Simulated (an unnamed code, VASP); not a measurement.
# BaZnPF: VASP beside the unnamed code

```
CELL_PARAMETERS angstrom
4.05792 0.00000 0.00000
0.00000 4.05792 0.00000
0.00000 0.00000 9.30046
ATOMIC_POSITIONS crystal
Ba 0.50000 0.00000 0.32882
Ba 0.00000 0.50000 0.67118
Zn 0.50000 0.50000 0.00000
Zn 0.00000 0.00000 0.00000
P 0.00000 0.50000 0.14994
P 0.50000 0.00000 0.85006
F 0.50000 0.50000 0.50000
F 0.00000 0.00000 0.50000
```

Alike in both runs: functional r2SCAN; k mesh 8 × 8 × 4; occupations fermi-dirac, width 0.02 eV; no spin polarisation.

The unnamed code relaxed the structure, and its values are those at the end. VASP's run is a single point on that final structure, the one shown.

|  | VASP | unnamed code |
| --- | --- | --- |
| version | VASP 6.6.1 | unnamed code |
| potentials or method | VASP PAW PBE potentials, release 64 (Ba_sv, Zn, P, F) | PAW plane waves |
| plane-wave cutoff (eV) | 520 | 500 |
| valence electrons in the cell | 68 | 68 |

The unnamed code gave:

```
pressure (GPa)                     : 4.3
rms of the force components (eV/Å) : 0.001
```

Question: Estimate VASP's values.

Answer: Pressure (GPa): 5.2; rms of the force components (eV/Å): 0.045.

VASP's potentials were made for PBE, not for r2SCAN. With one functional, cell and mesh, what is left measures potentials, basis and numerics. The unnamed code's warnings: stress scf threshold loose.

Spin-orbit coupling is off throughout.

Run times:

- unnamed code: 120 s of wall time on 2 threads of an Intel Xeon Platinum 8488C (Sapphire Rapids), started by `dft run input.yaml --threads 2 --pin off --max-ram 5632MiB --backend cpu --events-out ev --progress --plain --runs-dir out`.

Each run was timed once on a host shared with other jobs, which can slow it. The unnamed code's time covers its whole relaxation, of 5 steps. The unnamed code was a development build.
